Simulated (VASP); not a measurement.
Here is a VASP 6.6.1 calculation.

The input INCAR:

```
SYSTEM = Ge
PREC = Accurate
ENCUT = 410
EDIFF = 1E-6
ISMEAR = 0
SIGMA = 0.1
LREAL = .FALSE.
LASPH = .TRUE.
NELM = 120
ALGO = Normal
ISIF = 2
LWAVE = .FALSE.
LCHARG = .TRUE.
LDIPOL = .TRUE.
IDIPOL = 3
DIPOL = 0.5 0.5 0.500
GGA = CA
LELF = .TRUE.
LVHAR = .TRUE.
LVACPOTAV = .TRUE.
NBANDS = 21
GGA_COMPAT = .FALSE.
NELMDL = -8
```

The input KPOINTS:

```
regular mesh
0
G
  12 12 1
  0 0 0
```

File POSCAR:

```
Ge
1.0
    4.1490000000      0.0000000000      0.0000000000
   -2.0745000000      3.5931394003      0.0000000000
    0.0000000000      0.0000000000     28.0000000000
Ge
2
Direct
    0.3333333333      0.6666666667      0.5153035714
    0.6666666667      0.3333333333      0.4846964286
```

Potentials or basis: VASP PAW LDA potentials, release 64 (Ge_d).

Run with:

```bash
$ cat potpaw_LDA.64/Ge_d/POTCAR > POTCAR
$ mpirun -np 1 vasp_std > vasp.out
```

Q: Predict the largest force.

A: 1.123 eV/Å.

Q: What does it give for the band gap on the k mesh?

A: Zero (filled and empty bands touch).

Forces in eV/Å, atoms in the order of the input:
```
Ge   0.000  0.000 -1.123
Ge   0.000  0.000  1.123
```

Time and hardware: the LDA single point behind this (2 atoms in its input) needed 3.4 min (wall time) on one MPI rank of Intel Xeon (Emerald Rapids). The host was shared with other jobs.
